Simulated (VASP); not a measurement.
# CoO (I4/mmm) in VASP: single point with PBE+U

Aim: the single point of CoO with PBE+U.

Everything below comes from runs of VASP 6.6.1. Logs are shortened: lines on timing, memory, paths and dates and some standing lists are left out, and cuts for length are marked.

### Step 1. The cell of the first run

It takes space group I4/mmm (No. 139, tetragonal). Conventional cell: a = 3.187 Å, b = 3.187 Å, c = 4.454 Å, α = 90.00°, β = 90.00°, γ = 90.00°. Within 2.9 Å of Co (site symmetry 4/mmm) lie 6 O at 2.23 to 2.25 Å. O (site symmetry 4/mmm) has 6 Co at 2.23 to 2.25 Å within 2.9 Å.

### Step 2. Single point, PBE+U

Input file INCAR:

```
PREC     = Accurate       # precision mode
ENCUT    = 520            # plane-wave cutoff, eV
EDIFF    = 1E-6           # SCF threshold, eV
ISMEAR   = 0              # smearing method
SIGMA    = 0.02           # smearing width, eV
LREAL    = False          # projectors in reciprocal space
LASPH    = True           # aspherical terms in the spheres
NELM     = 150            # most SCF steps
ALGO     = Normal         # electronic algorithm
ISIF     = 2              # what is computed and relaxed
LWAVE    = False          # write WAVECAR
LCHARG   = True           # write CHGCAR
LMAXMIX  = 4              # l up to which the mixer works
LDAU     = True           # DFT+U
LDAUTYPE = 2            
LDAUL    = 2 -1           # shell
LDAUU    = 3.32 0         # U, eV
LDAUJ    = 0 0          
LDAUPRINT= 1            
GGA      = PE             # functional
LELF     = True           # ELF
LVHAR    = True         
NBANDS   = 14             # bands
```

Input file KPOINTS:

```
Automatic mesh
0
Gamma
  12 12 12
```

Input file POSCAR:

```
CoO
1.0
   -1.5935366439      1.5935366439      2.2267769765
    1.5935366439     -1.5935366439      2.2267769765
    1.5935366439      1.5935366439     -2.2267769765
Co O
1 1
Direct
    0.0000000000      0.0000000000      0.0000000000
    0.5000000000      0.5000000000      0.0000000000
```

Potentials or basis: VASP PAW PBE potentials, release 64 (Co, O).

On the command line:

```
$ cat potpaw_PBE.64/Co/POTCAR potpaw_PBE.64/O/POTCAR > POTCAR
$ mpirun -np 1 vasp_std > vasp.out
```

OUTCAR:

```text
PREC = Accurate
   ENCUT = 520
   EDIFF = 1E-6
   ISMEAR = 0
   LREAL = False
   LASPH = True
   NELM = 150
   ISIF = 2
   GGA = PE

 ion  position               nearest neighbor table
   1  0.000  0.000  0.000-   2 2.23   2 2.23   2 2.25   2 2.25   2 2.25   2 2.25
   2  0.500  0.500  0.000-   1 2.23   1 2.23   1 2.25   1 2.25   1 2.25   1 2.25

  LATTYP: Found a body centered tetragonal cell.
 ALAT       =     3.1870732878
 C/A-ratio  =     1.3973804650

  Lattice vectors:

 A1 = (  -1.5935366439,   1.5935366439,   2.2267769765)
 A2 = (   1.5935366439,  -1.5935366439,   2.2267769765)
 A3 = (   1.5935366439,   1.5935366439,  -2.2267769765)

Analysis of symmetry for initial positions (statically):
=====================================================================
 Subroutine PRICEL returns:
 Original cell was already a primitive cell.

 Routine SETGRP: Setting up the symmetry group for a
 body centered tetragonal supercell.

 Subroutine GETGRP returns: Found 16 space group operations
 (whereof 16 operations were pure point group operations)
 out of a pool of 16 trial point group operations.

The static configuration has the point symmetry D_4h.

Analysis of symmetry for dynamics (positions and initial velocities):
=====================================================================
 Subroutine PRICEL returns:
 Original cell was already a primitive cell.

 Routine SETGRP: Setting up the symmetry group for a
 body centered tetragonal supercell.

 Subroutine GETGRP returns: Found 16 space group operations
 (whereof 16 operations were pure point group operations)
 out of a pool of 16 trial point group operations.

The dynamic configuration has the point symmetry D_4h.

 Subroutine INISYM returns: Found 16 space group operations
 (whereof 16 operations are pure point group operations),
 and found     1 'primitive' translations

----------------------------------------------------------------------------------------

                                     Primitive cell

  volume of cell :      22.6183

  direct lattice vectors                    reciprocal lattice vectors
    -1.593536644  1.593536644  2.226776977     0.000000000  0.313767494  0.224539774
     1.593536644 -1.593536644  2.226776977     0.313767494  0.000000000  0.224539774
     1.593536644  1.593536644 -2.226776977     0.313767494  0.313767494  0.000000000

  length of vectors
     3.168162523  3.168162523  3.168162523     0.385834357  0.385834357  0.443734246

  position of ions in fractional coordinates (direct lattice)
     0.000000000  0.000000000  0.000000000
     0.500000000  0.500000000  0.000000000

  ion indices of the primitive-cell ions
   primitive index   ion index
                 1           1
                 2           2

----------------------------------------------------------------------------------------

 KPOINTS: Automatic mesh

Automatic generation of k-mesh.
 Grid dimensions read from file:
 generate k-points for:   12   12   12

 Generating k-lattice:

  Cartesian coordinates                     Fractional coordinates (reciprocal lattice)
     0.000000000  0.026147291  0.018711648     0.083333333  0.000000000  0.000000000
     0.026147291  0.000000000  0.018711648     0.000000000  0.083333333  0.000000000
     0.026147291  0.026147291  0.000000000     0.000000000  0.000000000  0.083333333

  Length of vectors
     0.032152863  0.032152863  0.036977854

  Shift w.r.t. Gamma in fractional coordinates (k-lattice)
     0.000000000  0.000000000  0.000000000

 Subroutine IBZKPT returns following result:
 ===========================================

 Found    163 irreducible k-points:

 Following reciprocal coordinates:
            Coordinates               Weight
  0.000000  0.000000  0.000000      1.000000
  0.083333 -0.000000  0.000000      8.000000
[... 39 lines left out ...]
   ENCUT  =  520.0 eV  38.22 Ry    6.18 a.u.   5.89  5.89  5.89*2*pi/ulx,y,z
   NELM   =    150;   NELMIN=  2; NELMDL= -5     # of ELM steps
   EDIFF  = 0.1E-05   stopping-criterion for ELM
   LREAL  =      F    real-space projection
   EDIFFG = 0.1E-04   stopping-criterion for IOM
   NSW    =      0    number of steps for IOM
   IBRION =     -1    ionic relax: 0-MD 1-quasi-New 2-CG
   NFREE  =      0    steps in history (QN), initial steepest desc. (CG)
   ISIF   =      2    stress and relaxation
   ISYM   =      2    0-nonsym 1-usesym 2-fastsym
   POTIM  = 0.5000    time-step for ionic-motion
   TEBEG  =    0.0;   TEEND  =   0.0 temperature during run
   PSTRESS=    0.0 pullay stress
   NELECT =      15.0000    total number of electrons
   NUPDOWN=      -1.0000    fix difference up-down
   EMIN   =  10.00;   EMAX   =-10.00  energy-range for DOS
   EFERMI =   0.00;   METHOD = LEGACY
   ISMEAR =     0;   SIGMA  =   0.02  broadening in eV -4-tet -1-fermi 0-gaus
   EFERMI_NEDOS =   21; number of points for ismear=-14 and -15
   IALGO  =     38    algorithm
   IMIX   =      4    mixing-type and parameters
     AMIX     =   0.40;   BMIX     =  1.00
     AMIX_MAG =   1.60;   BMIX_MAG =  1.00
  volume/ion in A,a.u.               =      11.31        76.32
  Fermi-wavevector in a.u.,A,eV,Ry     =   1.427639  2.697846 27.730745  2.038152
  Thomas-Fermi vector in A             =   2.547787
   LORBIT       =      0    0 simple, 1 ext, 2 COOP (PROOUT), +10 PAW based schemes
 LDA+U is selected, type is set to LDAUTYPE =  2
   angular momentum for each species LDAUL =     2   -1
   U (eV)           for each species LDAUU =   3.3  0.0
   J (eV)           for each species LDAUJ =   0.0  0.0
   GGA     = PE    functional components
   LHFCALC =     F    Hartree Fock is set to
   AEXX    =    0.0000 exact exchange contribution
   IVDW    =     0    specifies the selected vdW correction
   LEPSILON=     F    determine dielectric tensor
   LRPA    =     F    only Hartree local field effects (RPA)
 non-spin polarized calculation
 Gauss-broadening in eV      SIGMA  =   0.02
  energy-cutoff  :      520.00
  volume of cell :       22.62
 maximum number of plane-waves:       620
   NGX = 11   NGY = 11   NGZ = 11

atom =   1  type =  1  l = 2

 onsite density matrix

spin component  1

  0.4095 -0.0000  0.0000 -0.0000 -0.0000
 -0.0000  0.9570 -0.0000  0.0000  0.0000
  0.0000 -0.0000  0.3578 -0.0000 -0.0000
 -0.0000  0.0000 -0.0000  0.9570 -0.0000
 -0.0000  0.0000 -0.0000 -0.0000  0.9561

spin component  2

  0.4095 -0.0000  0.0000 -0.0000 -0.0000
 -0.0000  0.9570 -0.0000  0.0000  0.0000
  0.0000 -0.0000  0.3578 -0.0000 -0.0000
 -0.0000  0.0000 -0.0000  0.9570 -0.0000
 -0.0000  0.0000 -0.0000 -0.0000  0.9561

 occupancies and eigenvectors

  o =  0.3578  v =  0.0000  0.0000  1.0000 -0.0000 -0.0000  0.0000  0.0000  0.0000  0.0000  0.0000      0.0000  0.0000  0.0000  0.0000  0.0000  0.0000  0.0000  0.0000  0.0000  0.0000
  o =  0.3578  v =  0.0000  0.0000  0.0000  0.0000  0.0000  0.0000  0.0000  1.0000 -0.0000 -0.0000      0.0000  0.0000  0.0000  0.0000  0.0000  0.0000  0.0000  0.0000  0.0000  0.0000
  o =  0.4095  v =  1.0000  0.0000  0.0000  0.0000  0.0000  0.0000  0.0000  0.0000  0.0000  0.0000      0.0000  0.0000  0.0000  0.0000  0.0000  0.0000  0.0000  0.0000  0.0000  0.0000
  o =  0.4095  v =  0.0000  0.0000  0.0000  0.0000  0.0000  1.0000  0.0000  0.0000  0.0000  0.0000      0.0000  0.0000  0.0000  0.0000  0.0000  0.0000  0.0000  0.0000  0.0000  0.0000
  o =  0.9561  v =  0.0000  0.0000  0.0000  0.0000  0.0000  0.0000 -0.0000 -0.0000 -0.0000 -1.0000      0.0000  0.0000  0.0000  0.0000  0.0000  0.0000  0.0000  0.0000  0.0000  0.0000
  o =  0.9561  v =  0.0000 -0.0000 -0.0000 -0.0000 -1.0000  0.0000  0.0000  0.0000  0.0000  0.0000      0.0000  0.0000  0.0000  0.0000  0.0000  0.0000  0.0000  0.0000  0.0000  0.0000
  o =  0.9570  v =  0.0000  0.3131 -0.0000  0.9497 -0.0000  0.0000  0.0000  0.0000  0.0000  0.0000      0.0000  0.0000  0.0000  0.0000  0.0000  0.0000  0.0000  0.0000  0.0000  0.0000
  o =  0.9570  v =  0.0000  0.0000  0.0000  0.0000  0.0000  0.0000  0.3131 -0.0000  0.9497 -0.0000      0.0000  0.0000  0.0000  0.0000  0.0000  0.0000  0.0000  0.0000  0.0000  0.0000
  o =  0.9570  v =  0.0000 -0.9497  0.0000  0.3131 -0.0000  0.0000  0.0000  0.0000  0.0000  0.0000      0.0000  0.0000  0.0000  0.0000  0.0000  0.0000  0.0000  0.0000  0.0000  0.0000
  o =  0.9570  v =  0.0000  0.0000  0.0000  0.0000  0.0000  0.0000 -0.9497  0.0000  0.3131 -0.0000      0.0000  0.0000  0.0000  0.0000  0.0000  0.0000  0.0000  0.0000  0.0000  0.0000

 number of electron      15.0000010 magnetization

 Free energy of the ion-electron system (eV)
  ---------------------------------------------------
  ext. energy  EPLUGINS =         0.00000000
  ---------------------------------------------------
  free energy    TOTEN  =        -9.90385683 eV

  energy without entropy =       -9.90303675  energy(sigma->0) =       -9.90344679

 E-fermi :   5.8341     XC(G=0): -11.4992

 val. band max:        5.8323277586   @ k =  -0.1667   0.2500   0.1667
 cond. band min:       5.8346285168   @ k =  -0.4167  -0.4167   0.4167
 fundamental gap:      0.0023007582
 Fermi energy:         5.8341238986

 k-point     1 :       0.0000    0.0000    0.0000
  band No.  band energies     occupation
      1     -13.2799      2.00000
      2       3.0334      2.00000
      3       3.0882      2.00000
      4       3.0882      2.00000
      5       3.1223      2.00000
      6       3.1223      2.00000
      7       3.2483      2.00000
      8       5.1820      2.00000
      9       5.2420      2.00000
     10       6.4022      0.00000
     11      22.2685      0.00000
     12      22.4501      0.00000
     13      22.4501      0.00000
     14      22.5259      0.00000
[... 377 lines left out ...]
      1     -12.5517      2.00000
      2      -0.2722      2.00000
      3       1.3786      2.00000
      4       1.7135      2.00000
      5       3.4484      2.00000
      6       3.9418      2.00000
      7       4.0846      2.00000
      8       6.3527      0.00000
      9       6.5842      0.00000
     10      11.0845      0.00000
     11      14.9147      0.00000
     12      17.3146      0.00000
     13      19.5212      0.00000
     14      23.2553      0.00000

 [... further k-points ...]
[... 5 lines left out ...]
  --------------------------------------------------------------------------------------
  -------------------------------------------------------------------------------------
  Total       -4.4705090     -4.4705090     -4.7012979     -0.0000000      0.0000000      0.0000000
  in kB     -316.6698619   -316.6698619   -333.0178627     -0.0000000      0.0000000      0.0000000
  external PRESSURE =    -322.1191955 kB  Pullay stress =       0.0000000 kB

 VOLUME and BASIS-vectors are now :
 -----------------------------------------------------------------------------
  energy-cutoff  :      520.00
  volume of cell :       22.62
      direct lattice vectors                 reciprocal lattice vectors
    -1.593536644  1.593536644  2.226776977     0.000000000  0.313767494  0.224539774
     1.593536644 -1.593536644  2.226776977     0.313767494  0.000000000  0.224539774
     1.593536644  1.593536644 -2.226776977     0.313767494  0.313767494  0.000000000

 POSITION                                       TOTAL-FORCE (eV/Angst)
 -----------------------------------------------------------------------------------
      0.00000      0.00000      0.00000        -0.000000     -0.000000     -0.000000
      0.00000      0.00000      2.22678         0.000000      0.000000      0.000000
 -----------------------------------------------------------------------------------
    total drift:                               -0.000000      0.000000     -0.000000

  FREE ENERGIE OF THE ION-ELECTRON SYSTEM (eV)
  ---------------------------------------------------
  free  energy   TOTEN  =        -9.9038568320 eV

  energy  without entropy=       -9.9030367517  energy(sigma->0) =       -9.90344679
```

Run time: 20 s. Hardware: 1 thread of Intel Xeon 6975P-C (Granite Rapids), shared host; peak memory 0.18 GiB.

Results:

| Quantity | Value |
| --- | --- |
| Free energy | -9.9039 eV |
| Pressure | -32.2 GPa |
| Band gap on the k mesh | zero (an odd number of electrons rules out a gap without spin polarisation) |

Eigenvalues of the final occupation matrices:
```tsv
site	spin	trace	eigenvalues
site 1 d	1	3.64	0.36 0.41 0.96 0.96 0.96
site 1 d	2	3.64	0.36 0.41 0.96 0.96 0.96
```

Caveat: the cell stands under tension; an odd number of electrons without spin polarisation forces a metal; a magnetic or distorted state may lie lower; the run has no spin polarisation; U without spin polarisation on a metal has little footing.
